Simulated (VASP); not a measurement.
Set up this calculation in VASP 6.6.1, as the native input.

- Task: relaxation of cell and atoms
- Functional: revPBE
- Potentials or basis: VASP PAW PBE potentials, release 64 (Os)
- Cutoff: 600 eV
- k mesh: 13 × 13 × 7
- Occupations: fermi-dirac, width 0.1 eV
- Spin: no spin polarisation
- Dipole correction: no
- Further INCAR settings: ALGO = Normal; EDIFF = 1e-06; IBRION = 2; EDIFFG = -0.01; NSW = 80; ISIF = 3

The structure of Os lies in POSCAR:

```
Os
1.0
    2.7351988376      0.0000000000      0.0000000000
   -1.3675994188      2.3687516778      0.0000000000
    0.0000000000      0.0000000000      4.3190000000
Os
2
Direct
    0.3333333333      0.6666666667      0.2500000000
    0.6666666667      0.3333333333      0.7500000000
```

The input as run:

INCAR

```
SYSTEM = Os
ALGO = Normal ; EDIFF = 1E-6
EDIFFG = -0.01 ; ENCUT = 600
GGA = RE ; IBRION = 2
ISIF = 3 ; ISMEAR = -1
LASPH = .TRUE. ; LCHARG = .FALSE.
LREAL = .FALSE. ; LWAVE = .FALSE.
NELM = 100 ; NSW = 80
PREC = Accurate ; SIGMA = 0.1
```

KPOINTS

```
k-points
0
G
  13 13 7
  0 0 0
```

Potentials or basis: VASP PAW PBE potentials, release 64 (Os).

Launch:

```bash
$ cat potpaw_PBE.64/Os/POTCAR > POTCAR
$ mpirun -np 1 vasp_std > vasp.out
```

It gave:

```json
{
  "Relaxed volume": "14.38 Å³/atom",
  "Relaxed cell": "a = 2.762 Å, b = 2.762 Å, c = 4.351 Å, α = 90.00°, β = 90.00°, γ = 120.00°",
  "Space group after relaxing (to 0.1 Å)": "P6_3/mmc (No. 194)",
  "Energy gained by relaxing": "13.4 meV/atom",
  "Ionic steps": "9",
  "Pressure after relaxing": "0.0 GPa",
  "Band gap on the k mesh": "zero (bands 8 and 9 overlap by 3.65 eV)"
}
```

Caveat: the PAW data sets were made with another functional, which shifts forces and pressure a little; spin-orbit coupling is left out, which moves the levels of the heavy elements.

It took 51 s on 1 thread of Intel(R) Xeon(R) 6975P-C (Granite Rapids) (shared host), peak memory 0.18 GiB.
